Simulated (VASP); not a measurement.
Runs of VASP 6.6.1 on TiSe2. The structure is that of space group P-3m1 (No. 164), or close to it. The cells are those of the table. 

```csv
level,potentials or basis,cell,gap on the mesh (eV),pressure (GPa),largest force (eV/Å)
LDA,"VASP PAW LDA potentials, release 64 (Se, Ti_sv)","a = 3.559, b = 3.559, c = 6.044 Å, angles 90.0, 90.0, 120.0°, 3 atoms",none,-6.0,0.43
LDA,"VASP PAW LDA potentials, release 64 (Se, Ti_sv)","a = 3.583, b = 3.583, c = 6.083 Å, angles 90.0, 90.0, 120.0°, 3 atoms",none,-7.3,0.60
LDA,"VASP PAW LDA potentials, release 64 (Se, Ti_sv)","a = 3.488, b = 3.488, c = 5.923 Å, angles 90.0, 90.0, 120.0°, 3 atoms",none,-1.2,0.17
SVWN5,"VASP PAW PBE potentials, release 64 (Se, Ti_sv)","a = 3.512, b = 3.512, c = 5.964 Å, angles 90.0, 90.0, 120.0°, 3 atoms",none,(b),0.06
LDA,"VASP PAW LDA potentials, release 64 (Se, Ti_sv)","a = 3.605, b = 3.605, c = 6.122 Å, angles 90.0, 90.0, 120.0°, 3 atoms",none,(a),0.76
```

Alike in all rows: task single point; no spin polarisation; k mesh 9 × 9 × 5; cutoff (eV) 500; smearing fermi-dirac 0.05 eV.

**Question.** Estimate the missing entries.

**Answer.** (a) -8.4; (b) -3.1.

Caveats: the cell stands under tension (at least some runs); the PAW data sets were made with another functional, which shifts forces and pressure a little (at least some runs).

A k mesh can miss the band edges, and the runs leave out spin-orbit coupling on Se.

A gap of «none» marks levels without a gap at the run's occupations.

Wall times with 3 atoms in the input: SVWN5 single point, 31 s on one MPI rank of AMD EPYC 9R45 (Zen 5); LDA single point (4 runs), 93 s to 1.7 min each on one MPI rank of Intel Xeon 8259CL. Launch command: `mpirun -np 1 vasp_std > vasp.out`. This isn't a like-for-like benchmark. The hosts were shared with other jobs, which can slow a run.
